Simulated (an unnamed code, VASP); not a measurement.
# Two plane-wave programs on Sc2AlP3

```
CELL_PARAMETERS angstrom
2.50913 -5.30851 0.00000
2.50913 5.30851 0.00000
0.00000 0.00000 3.95143
ATOMIC_POSITIONS crystal
Sc 0.65497 0.34503 0.50000
Sc 0.34503 0.65497 0.50000
Al 0.00000 0.00000 0.00000
P 0.14539 0.85461 0.50000
P 0.85461 0.14539 0.50000
P 0.50000 0.50000 0.00000
```

Change from the starting cell: species swapped into the Li2CeO3 type (Cmmm, No. 65).

Alike in both runs: task relaxation of cell and atoms; functional PBE; k mesh 4 × 4 × 4; occupations gaussian, width 0.1 eV; no spin polarisation.

|  | VASP | unnamed code |
| --- | --- | --- |
| version | VASP 6.6.1 | unnamed code |
| potentials or method | VASP PAW PBE potentials, release 64 (Sc_sv, Al, P), cutoff 600 eV | scalar-relativistic, plane waves, PAW |
| valence electrons in the cell | 40 | 40 |

|  | VASP | unnamed code | unnamed code less VASP |
| --- | --- | --- | --- |
| gap on the k mesh at the Fermi level, each at its own relaxed structure (eV) | none | none | - |
| relaxed volume (Å³/atom) | 20.32 | 20.28 | -0.040 |
| relaxed cell length with the largest relative difference (Å) | 6.583 | 6.571 | -0.0120 |

A gap of «none» marks a metal or a gap that the smearing closes.

The k mesh is coarse, so the values compare programs but aren't converged. Noted on VASP's run: the volume moved by over 15 %.

Run times:

- unnamed code: 32 s of wall time on 1 thread of an Intel Xeon at 2.7 GHz, started by `dft run input.yaml --threads 1 --pin off --max-ram 2560MiB --backend cpu --events-out ev --progress --plain --runs-dir out`.

Each time is that of a single run on a shared host, so it is rough. The unnamed code's time covers its whole relaxation, of 7 steps. The unnamed code was a development build. These times show the scale of the cost.
